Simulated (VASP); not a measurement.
# MnS (Browneite) in VASP: further runs

Runs on MnS (Browneite). Level: PBE. Tasks: single point.

Everything below comes from runs of VASP 6.6.1. Logs are shortened: lines on timing, memory, paths and dates and some standing lists are left out, and cuts for length are marked.

## 1. The cell of the first run

The structure is cubic, space group F-43m (No. 216). The conventional cell has a = 5.645 Å, b = 5.645 Å, c = 5.645 Å, α = 90.00°, β = 90.00°, γ = 90.00°. Mn (site symmetry -43m) has 4 S at 2.44 Å within 3.2 Å. Within 3.2 Å of S (site symmetry -43m) lie 4 Mn at 2.44 Å.

## 2. Single point, PBE

Contents of INCAR:

```
SYSTEM = MnS
PREC = Accurate
ENCUT = 520
EDIFF = 1E-6
ISMEAR = 0
SIGMA = 0.05
LREAL = .False.
LASPH = .True.
NELM = 60
ALGO = Normal
ISIF = 2
LWAVE = .False.
LCHARG = .True.
GGA = PE
LELF = .True.
LVHAR = .True.
NBANDS = 16
```

Contents of KPOINTS:

```
Automatic mesh
0
Gamma
  10 10 10
  0 0 0
```

Contents of POSCAR:

```
MnS
1.0
    0.0000000000      2.8223248450      2.8223248450
    2.8223248450      0.0000000000      2.8223248450
    2.8223248450      2.8223248450      0.0000000000
Mn S
1 1
Direct
    0.0000000000      0.0000000000      0.0000000000
    0.2500000000      0.2500000000      0.2500000000
```

Potentials or basis: VASP PAW PBE potentials, release 64 (Mn_pv, S).

Run with:

```console
> cat potpaw_PBE.64/Mn_pv/POTCAR potpaw_PBE.64/S/POTCAR > POTCAR
> mpirun -np 1 vasp_std > vasp.out
```

OUTCAR:

```text
SYSTEM = MnS
   PREC = Accurate
   ENCUT = 520
   EDIFF = 1E-6
   ISMEAR = 0
   LREAL = .False.
   LASPH = .True.
   NELM = 60
   ISIF = 2
   GGA = PE

 ion  position               nearest neighbor table
   1  0.000  0.000  0.000-   2 2.44   2 2.44   2 2.44   2 2.44
   2  0.250  0.250  0.250-   1 2.44   1 2.44   1 2.44   1 2.44

  LATTYP: Found a face centered cubic cell.
 ALAT       =     5.6446496900

  Lattice vectors:

 A1 = (   0.0000000000,   2.8223248450,   2.8223248450)
 A2 = (   2.8223248450,   0.0000000000,   2.8223248450)
 A3 = (   2.8223248450,   2.8223248450,   0.0000000000)

Analysis of symmetry for initial positions (statically):
=====================================================================
 Subroutine PRICEL returns:
 Original cell was already a primitive cell.

 Routine SETGRP: Setting up the symmetry group for a
 face centered cubic supercell.

 Subroutine GETGRP returns: Found 24 space group operations
 (whereof 24 operations were pure point group operations)
 out of a pool of 48 trial point group operations.

The static configuration has the point symmetry T_d .

Analysis of symmetry for dynamics (positions and initial velocities):
=====================================================================
 Subroutine PRICEL returns:
 Original cell was already a primitive cell.

 Routine SETGRP: Setting up the symmetry group for a
 face centered cubic supercell.

 Subroutine GETGRP returns: Found 24 space group operations
 (whereof 24 operations were pure point group operations)
 out of a pool of 48 trial point group operations.

The dynamic configuration has the point symmetry T_d .

 Subroutine INISYM returns: Found 24 space group operations
 (whereof 24 operations are pure point group operations),
 and found     1 'primitive' translations

----------------------------------------------------------------------------------------

                                     Primitive cell

  volume of cell :      44.9626

  direct lattice vectors                    reciprocal lattice vectors
     0.000000000  2.822324845  2.822324845    -0.177158912  0.177158912  0.177158912
     2.822324845  0.000000000  2.822324845     0.177158912 -0.177158912  0.177158912
     2.822324845  2.822324845  0.000000000     0.177158912  0.177158912 -0.177158912

  length of vectors
     3.991370073  3.991370073  3.991370073     0.306848237  0.306848237  0.306848237

  position of ions in fractional coordinates (direct lattice)
     0.000000000  0.000000000  0.000000000
     0.250000000  0.250000000  0.250000000

  ion indices of the primitive-cell ions
   primitive index   ion index
                 1           1
                 2           2

----------------------------------------------------------------------------------------

 KPOINTS: Automatic mesh

Automatic generation of k-mesh.
 Grid dimensions read from file:
 generate k-points for:   10   10   10

 Generating k-lattice:

  Cartesian coordinates                     Fractional coordinates (reciprocal lattice)
    -0.017715891  0.017715891  0.017715891     0.100000000  0.000000000  0.000000000
     0.017715891 -0.017715891  0.017715891     0.000000000  0.100000000  0.000000000
     0.017715891  0.017715891 -0.017715891     0.000000000  0.000000000  0.100000000

  Length of vectors
     0.030684824  0.030684824  0.030684824

  Shift w.r.t. Gamma in fractional coordinates (k-lattice)
     0.000000000  0.000000000  0.000000000

 Subroutine IBZKPT returns following result:
 ===========================================

 Found     47 irreducible k-points:

 Following reciprocal coordinates:
            Coordinates               Weight
  0.000000  0.000000  0.000000      1.000000
  0.100000  0.000000  0.000000      8.000000
  0.200000  0.000000  0.000000      8.000000
  0.300000  0.000000  0.000000      8.000000
  0.400000  0.000000  0.000000      8.000000
  0.500000  0.000000  0.000000      4.000000
[... 16 lines left out ...]
  0.300000  0.300000  0.000000      6.000000
  0.400000  0.300000  0.000000     24.000000
 [... further k-points ...]
   k-points           NKPTS =     47   k-points in BZ     NKDIM =     47   number of bands    NBANDS=     16
   number of dos      NEDOS =    301   number of ions     NIONS =      2
   total plane-waves  NPLWV =  27000
   dimension x,y,z NGX =    30 NGY =   30 NGZ =   30
   dimension x,y,z NGXF=    60 NGYF=   60 NGZF=   60
   ions per type =               1   1
   NGX,Y,Z   is equivalent  to a cutoff of  12.50, 12.50, 12.50 a.u.
   NGXF,Y,Z  is equivalent  to a cutoff of  24.99, 24.99, 24.99 a.u.
 SYSTEM =  MnS
   PREC   = accura    normal or accurate (medium, high low for compatibility)
   ISTART =      0    job   : 0-new  1-cont  2-samecut
   ICHARG =      2    charge: 1-file 2-atom 10-const
   ISPIN  =      1    spin polarized calculation?
   LNONCOLLINEAR =      F non collinear calculations
   LSORBIT =      F    spin-orbit coupling
   LASPH  =      T    aspherical Exc in radial PAW
   ENCUT  =  520.0 eV  38.22 Ry    6.18 a.u.   7.42  7.42  7.42*2*pi/ulx,y,z
   NELM   =     60;   NELMIN=  2; NELMDL= -5     # of ELM steps
   EDIFF  = 0.1E-05   stopping-criterion for ELM
   LREAL  =      F    real-space projection
   EDIFFG = 0.1E-04   stopping-criterion for IOM
   NSW    =      0    number of steps for IOM
   IBRION =     -1    ionic relax: 0-MD 1-quasi-New 2-CG
   NFREE  =      0    steps in history (QN), initial steepest desc. (CG)
   ISIF   =      2    stress and relaxation
   ISYM   =      2    0-nonsym 1-usesym 2-fastsym
   POTIM  = 0.5000    time-step for ionic-motion
   TEBEG  =    0.0;   TEEND  =   0.0 temperature during run
   PSTRESS=    0.0 pullay stress
   NELECT =      19.0000    total number of electrons
   NUPDOWN=      -1.0000    fix difference up-down
   EMIN   =  10.00;   EMAX   =-10.00  energy-range for DOS
   EFERMI =   0.00;   METHOD = LEGACY
   ISMEAR =     0;   SIGMA  =   0.05  broadening in eV -4-tet -1-fermi 0-gaus
   EFERMI_NEDOS =   21; number of points for ismear=-14 and -15
   IALGO  =     38    algorithm
   IMIX   =      4    mixing-type and parameters
     AMIX     =   0.40;   BMIX     =  1.00
     AMIX_MAG =   1.60;   BMIX_MAG =  1.00
  volume/ion in A,a.u.               =      22.48       151.71
  Fermi-wavevector in a.u.,A,eV,Ry     =   1.228502  2.321531 20.534130  1.509216
  Thomas-Fermi vector in A             =   2.363425
   LORBIT       =      0    0 simple, 1 ext, 2 COOP (PROOUT), +10 PAW based schemes
   GGA     = PE    functional components
   LHFCALC =     F    Hartree Fock is set to
   AEXX    =    0.0000 exact exchange contribution
   IVDW    =     0    specifies the selected vdW correction
   LEPSILON=     F    determine dielectric tensor
   LRPA    =     F    only Hartree local field effects (RPA)
 non-spin polarized calculation
 Gauss-broadening in eV      SIGMA  =   0.05
  energy-cutoff  :      520.00
  volume of cell :       44.96
 maximum number of plane-waves:      1243
 NGX is ok and might be reduce to    30
   NGX = 15   NGY = 15   NGZ = 15

 number of electron      18.9999997 magnetization

 Free energy of the ion-electron system (eV)
  ---------------------------------------------------
  ext. energy  EPLUGINS =         0.00000000
  ---------------------------------------------------
  free energy    TOTEN  =       -12.35810433 eV

  energy without entropy =      -12.35224370  energy(sigma->0) =      -12.35517402

 E-fermi :   3.5724     XC(G=0):  -9.3139

 val. band max:        3.5714019995   @ k =  -0.3000   0.3000   0.1000
 cond. band min:       3.5736163531   @ k =   0.5000   0.3000   0.1000
 fundamental gap:      0.0022143536
 Fermi energy:         3.5723951356

 k-point     1 :       0.0000    0.0000    0.0000
  band No.  band energies     occupation
      1     -44.1082      2.00000
      2     -44.1082      2.00000
      3     -44.1082      2.00000
      4      -9.8789      2.00000
      5       0.1700      2.00000
      6       0.1700      2.00000
[... 8 lines left out ...]
     15      10.4862      0.00000
     16      10.4862      0.00000

 k-point     2 :       0.1000    0.0000    0.0000
  band No.  band energies     occupation
      1     -44.1085      2.00000
      2     -44.1083      2.00000
      3     -44.1083      2.00000
      4      -9.8286      2.00000
      5      -0.0039      2.00000
      6       0.1845      2.00000
[... 8 lines left out ...]
     15      10.6317      0.00000
     16      10.6317      0.00000

 k-point     3 :       0.2000    0.0000    0.0000
  band No.  band energies     occupation
      1     -44.1094      2.00000
      2     -44.1084      2.00000
      3     -44.1084      2.00000
      4      -9.6925      2.00000
      5      -0.4145      2.00000
      6       0.2201      2.00000
[... 8 lines left out ...]
     15      10.9263      0.00000
     16      10.9263      0.00000

 k-point     4 :       0.3000    0.0000    0.0000
  band No.  band energies     occupation
      1     -44.1105      2.00000
      2     -44.1086      2.00000
      3     -44.1086      2.00000
      4      -9.5143      2.00000
      5      -0.8649      2.00000
      6       0.2590      2.00000
[... 8 lines left out ...]
     15      11.0632      0.00000
     16      11.0632      0.00000
[... 324 lines left out ...]
 k-point    22 :      -0.2000    0.2000    0.0000
  band No.  band energies     occupation
      1     -44.1104      2.00000
      2     -44.1092      2.00000
      3     -44.1086      2.00000
      4      -9.4544      2.00000
      5      -0.7785      2.00000
      6       0.0164      2.00000
[... 8 lines left out ...]
     15      10.3510      0.00000
     16      11.3669      0.00000

 k-point    23 :       0.3000    0.3000    0.0000
  band No.  band energies     occupation
      1     -44.1105      2.00000
      2     -44.1091      2.00000
      3     -44.1091      2.00000
      4      -9.3953      2.00000
      5      -0.9243      2.00000
      6       0.2592      2.00000
[... 8 lines left out ...]
     15      12.0793      0.00000
     16      12.7287      0.00000

 k-point    24 :       0.4000    0.3000    0.0000
  band No.  band energies     occupation
      1     -44.1110      2.00000
      2     -44.1093      2.00000
      3     -44.1093      2.00000
      4      -9.2753      2.00000
      5      -1.0697      2.00000
      6       0.2088      2.00000
[... 8 lines left out ...]
     15      11.8508      0.00000
     16      13.0682      0.00000

 [... further k-points ...]
[... 5 lines left out ...]
  --------------------------------------------------------------------------------------
  -------------------------------------------------------------------------------------
  Total       -5.9329994     -5.9329994     -5.9329994      0.0000000      0.0000000     -0.0000000
  in kB     -211.4140733   -211.4140733   -211.4140733      0.0000000      0.0000000     -0.0000000
  external PRESSURE =    -211.4140733 kB  Pullay stress =       0.0000000 kB

 VOLUME and BASIS-vectors are now :
 -----------------------------------------------------------------------------
  energy-cutoff  :      520.00
  volume of cell :       44.96
      direct lattice vectors                 reciprocal lattice vectors
     0.000000000  2.822324845  2.822324845    -0.177158912  0.177158912  0.177158912
     2.822324845  0.000000000  2.822324845     0.177158912 -0.177158912  0.177158912
     2.822324845  2.822324845  0.000000000     0.177158912  0.177158912 -0.177158912

 POSITION                                       TOTAL-FORCE (eV/Angst)
 -----------------------------------------------------------------------------------
      0.00000      0.00000      0.00000        -0.000000     -0.000000     -0.000000
      1.41116      1.41116      1.41116         0.000000      0.000000      0.000000
 -----------------------------------------------------------------------------------
    total drift:                               -0.000001     -0.000001     -0.000001

  FREE ENERGIE OF THE ION-ELECTRON SYSTEM (eV)
  ---------------------------------------------------
  free  energy   TOTEN  =       -12.3581043286 eV

  energy  without entropy=      -12.3522437015  energy(sigma->0) =      -12.35517402
```

Wall time 15 s (1 thread of Intel Xeon 6975P-C (Granite Rapids), shared host); peak memory 0.18 GiB.

Results:

- Free energy: -12.3581 eV
- Pressure: -21.1 GPa

Caveat: the run has no spin polarisation; semilocal functionals often make such compounds metallic where correlation or magnetic order opens a gap, which also shifts bond lengths. With open d or f shells a metallic result of PBE can be an artefact of self-interaction; +U or a hybrid may open a gap.

## 3. Single point, PBE, collinear spin, ferromagnetic start

This run uses another cell than the first one, of 21.95 Å³/atom, 0.976 times its volume.

Contents of INCAR:

```
ALGO = Normal ; EDIFF = 1E-7
ENCUT = 520 ; GGA = PE
ISIF = 2 ; ISMEAR = 0
ISPIN = 2 ; LASPH = T
LCHARG = F ; LMAXMIX = 4
LORBIT = 11 ; LREAL = F
LWAVE = F ; MAGMOM = 5 0
NBANDS = 20 ; NELM = 150
PREC = Accurate ; SIGMA = 0.05
```

Contents of KPOINTS:

```
k-points
0
Gamma
  10 10 10
```

Contents of POSCAR:

```
MnS
1.0
    0.0000000000      2.8000000000      2.8000000000
    2.8000000000      0.0000000000      2.8000000000
    2.8000000000      2.8000000000      0.0000000000
Mn S
1 1
Direct
    0.0000000000      0.0000000000      0.0000000000
    0.2500000000      0.2500000000      0.2500000000
```

Potentials or basis: VASP PAW PBE potentials, release 64 (Mn_pv, S).

Run with:

```console
> cat potpaw_PBE.64/Mn_pv/POTCAR potpaw_PBE.64/S/POTCAR > POTCAR
> mpirun -np 1 vasp_std > vasp.out
```

Wall time 43 s (1 thread of Intel Xeon 6975P-C (Granite Rapids), shared host); peak memory 0.22 GiB.

The run converged. Its results:

* Free energy: -14.0816 eV
* Pressure: 1.2 GPa
* Net moment: 4.93 μB per cell
* Site moments: Mn +4.34; S +0.09 μB
* Valence electrons inside the program's atomic spheres: Mn 11.37; S 3.77

Levels at points of the mesh, in eV from the Fermi level:
Spin up:
```csv
k point,band 10,band 11,band 12,band 13,band 14,band 15
"(0.00, 0.00, 0.00)",0.22,0.22,0.22,0.94,5.82,5.82
"(0.50, 0.00, 0.00)",-2.91,-0.80,-0.80,2.93,6.26,6.26
"(0.50, 0.50, 0.00)",-2.73,-2.17,-2.17,2.73,4.31,9.08
```
Spin down:
```csv
k point,band 3,band 4,band 5,band 6,band 7,band 8,band 9,band 10,band 11,band 12
"(0.00, 0.00, 0.00)",-46.19,-13.61,-3.32,-3.32,-3.32,0.82,0.82,1.96,3.02,3.02
"(0.50, 0.00, 0.00)",-46.19,-12.97,-5.16,-3.24,-3.24,0.88,0.95,0.95,2.04,2.04
"(0.50, 0.50, 0.00)",-46.19,-12.76,-5.08,-3.35,-3.35,-0.01,0.85,1.26,1.31,1.31
```

Caveat: a cell with one magnetic atom can't hold antiferromagnetic order, which such compounds often take; semilocal functionals often make such compounds metallic where correlation or magnetic order opens a gap, which also shifts bond lengths.

(Continued in part 2 of 3.)
